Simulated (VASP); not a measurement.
Here is a VASP 6.6.1 calculation.

File INCAR:

```
SYSTEM = B8N7
PREC = Accurate
ENCUT = 520
EDIFF = 1E-7
ISMEAR = 0
SIGMA = 0.05
LREAL = Auto
LASPH = .True.
NELM = 100
ALGO = Normal
ISIF = 2
LWAVE = .False.
LCHARG = .True.
GGA = PE
LELF = .True.
LVHAR = .True.
NELECT = 56.0
NBANDS = 42
```

File KPOINTS:

```
regular mesh
0
Gamma
  6 6 6
  0 0 0
```

File POSCAR:

```
B8N7
1.0
   -1.2770455854     -2.2119078376     -4.2240394007
   -1.2770455854     -2.2119078376      4.2240394007
   -2.5540911709      4.4238156750      0.0000000000
B N
8 7
Direct
    0.6667526990      0.6665806343      0.8333333333
    0.6667526990      0.6665806343      0.3333333333
    0.1667526990      0.1665806343      0.8333333333
    0.1667526990      0.1665806343      0.3333333333
    0.0834193657      0.5832473010      0.1666666667
    0.0834193657      0.5832473010      0.6666666667
    0.5834193657      0.0832473010      0.1666666667
    0.5834193657      0.0832473010      0.6666666667
    0.9331978548      0.5583699194      0.4353919436
    0.3540806343      0.9792526990      0.8333333333
    0.3540806343      0.9792526990      0.3333333333
    0.2707473010      0.3959193657      0.1666666667
    0.2707473010      0.3959193657      0.6666666667
    0.7707473010      0.8959193657      0.1666666667
    0.7707473010      0.8959193657      0.6666666667
```

Potentials or basis: VASP PAW PBE potentials, release 64 (B, N).

Launch:

```console
$ cat potpaw_PBE.64/B/POTCAR potpaw_PBE.64/N/POTCAR > POTCAR
$ mpirun -np 1 vasp_std > vasp.out
```

(1) What does it give for the largest force?

## Answers

(1) 24.929 eV/Å.

Caveat: the cell carries a net charge on a neutralising background, which shifts energy and pressure; the cell differs from its parent crystal (atoms taken out, atom 9 moved 0.125 of the way to it and -0.350 Å across, host rigid).

Timing: the PBE single point behind this (15 atoms in its input) needed 17 min on one MPI rank of Intel Xeon 8259CL. The machine was shared with other jobs, which can slow a run.
